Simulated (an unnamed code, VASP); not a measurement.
**One calculation of SnO2, two programs**

```
Sn O
1.0
     0.00000    2.55939    2.55939
     2.55939    0.00000    2.55939
     2.55939    2.55939    0.00000
Sn O
1 2
Direct
  0.00000 0.00000 0.00000
  0.25000 0.25000 0.25000
  0.75000 0.75000 0.75000
```

Alike in both runs: task single point; functional PBEsol; k mesh 10 × 10 × 10; occupations gaussian, width 0.05 eV; no spin polarisation.

|  | VASP | unnamed code |
| --- | --- | --- |
| version | VASP 6.6.1 | unnamed code |
| potentials or method | VASP PAW PBE potentials, release 64 (Sn_d, O) | scalar-relativistic, plane waves, PAW |
| plane-wave cutoff (eV) | 520 | 420 |
| valence electrons in the cell | 26 | 26 |

|  | VASP | unnamed code | unnamed code less VASP |
| --- | --- | --- | --- |
| gap on the k mesh at the Fermi level (eV) | none | none | - |
| pressure (GPa) | -3.4 | -4.0 | -0.58 |

VASP's potentials were made for PBE, not for PBEsol. A gap of «none» marks a metal or a gap that the smearing closes.

Run times:

|  | VASP | unnamed code |
| --- | --- | --- |
| wall time | not given | 0.75 s |
| run on | 1 core | 4 threads |
| processor | Intel Xeon Platinum 8559C (Emerald Rapids) | not recorded |
| launch command | `mpirun -np 1 vasp_std > vasp.out` | `dft run input.yaml --threads 4 --pin off --max-ram 4096MiB --backend cpu --events-out ev --progress --plain --runs-dir out` |

Each run was timed once on a host shared with other jobs, which can slow it. A time includes anything else that the run computed. The unnamed code was a development build. These times show the scale of the cost.
